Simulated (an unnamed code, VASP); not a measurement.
# Zr4N3 in VASP and in the unnamed code

```xyz
14
Lattice="6.4348 0.0000 0.0000 -3.2174 5.5727 0.0000 0.0000 0.0000 20.7955" Properties=species:S:1:pos:R:3 pbc="T T T"
Zr    0.0000    1.8576    6.4955
Zr   -1.6087    4.6439    6.4955
Zr    3.2174    1.8576    6.4955
Zr    1.6087    4.6439    6.4955
Zr    1.6087    0.9288    4.0000
Zr    0.0000    3.7151    4.0000
Zr    4.8261    0.9288    4.0000
Zr    3.2174    3.7151    4.0000
N     0.0000    0.0000    5.2478
N    -1.6087    2.7864    5.2478
N     3.2174    0.0000    5.2478
N     1.6087    2.7864    5.2478
N    -0.5362    3.7151    9.1955
N    -0.5362    3.7151   10.2955
```

Alike in both runs: task single point; functional PBE; dispersion D3(BJ); k mesh 6 × 6 × 1; occupations gaussian, width 0.1 eV; no spin polarisation.

```csv
,VASP,unnamed code
version,VASP 6.6.1,unnamed code
potentials or method,"VASP PAW PBE potentials, release 64 (Zr_sv, N), cutoff 520 eV","scalar-relativistic, plane waves, PAW"
valence electrons in the cell,126,126
```

|  | VASP | unnamed code | unnamed code less VASP |
| --- | --- | --- | --- |
| gap on the k mesh at the Fermi level (eV) | none | none | - |
| rms of the force components (eV/Å) | 0.712 | 0.329 | -0.3831 |

Atom by atom the forces differ by 0.394 eV/Å (rms over components). A gap of «none» marks a metal or a gap that the smearing closes.

Noted on VASP's run: the standard files for N, O and F lose accuracy on very short bonds.

Cost of the runs:

- unnamed code: 135 s of wall time on 1 thread of an Arm Neoverse V1, started by `dft run input.yaml --threads 1 --pin off --max-ram 3072MiB --backend cpu --events-out ev --progress --plain --runs-dir out`.

Each run was timed once on a shared host, so it is rough. A run may also have computed things that aren't shown. The unnamed code was a development build.
